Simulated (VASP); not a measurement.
A run of VASP 6.6.1:

File INCAR:

```
ALGO     = Normal         # electronic algorithm
DIPOL    = 0.5 0.5 0.500
EDIFF    = 1E-6           # SCF threshold, eV
ENCUT    = 400            # plane-wave cutoff, eV
GGA      = PE             # functional
GGA_COMPAT= F            
IDIPOL   = 3            
ISIF     = 2              # what is computed and relaxed
ISMEAR   = 0              # smearing method
IVDW     = 12             # dispersion correction
LASPH    = T              # aspherical terms in the spheres
LCHARG   = T              # write CHGCAR
LDIPOL   = T            
LELF     = T              # ELF
LREAL    = F              # projectors in reciprocal space
LVACPOTAV= T            
LVHAR    = T            
LWAVE    = F              # write WAVECAR
NBANDS   = 18             # bands
NELM     = 120            # most SCF steps
NELMDL   = -8           
PREC     = Accurate       # precision mode
SIGMA    = 0.1            # smearing width, eV
```

Contents of KPOINTS:

```
k-points
0
Gamma
  9 9 1
```

POSCAR

```
PtSe2
1.0
    3.5551523450      0.0000000000      0.0000000000
   -1.7775761725      3.0788522451      0.0000000000
    0.0000000000      0.0000000000     32.0000000000
Pt Se
1 2
Direct
    0.0000000000      0.0000000000      0.5000000000
    0.3333333333      0.6666666667      0.5474407616
    0.3333333333      0.6666666667      0.4525592384
```

Potentials or basis: VASP PAW PBE potentials, release 64 (Pt, Se).

The run is started by

```console
$ cat potpaw_PBE.64/Pt/POTCAR potpaw_PBE.64/Se/POTCAR > POTCAR
$ mpirun -np 1 vasp_std > vasp.out
```

Hardware: 1 thread of Intel Xeon 8481C, with other jobs on the host.

Q: How long does it take, and how much memory?

A: Run time: 100 s on 1 thread of Intel Xeon 8481C (shared host), peak memory 0.37 GiB. Counts: scf iterations 24, k points 12.
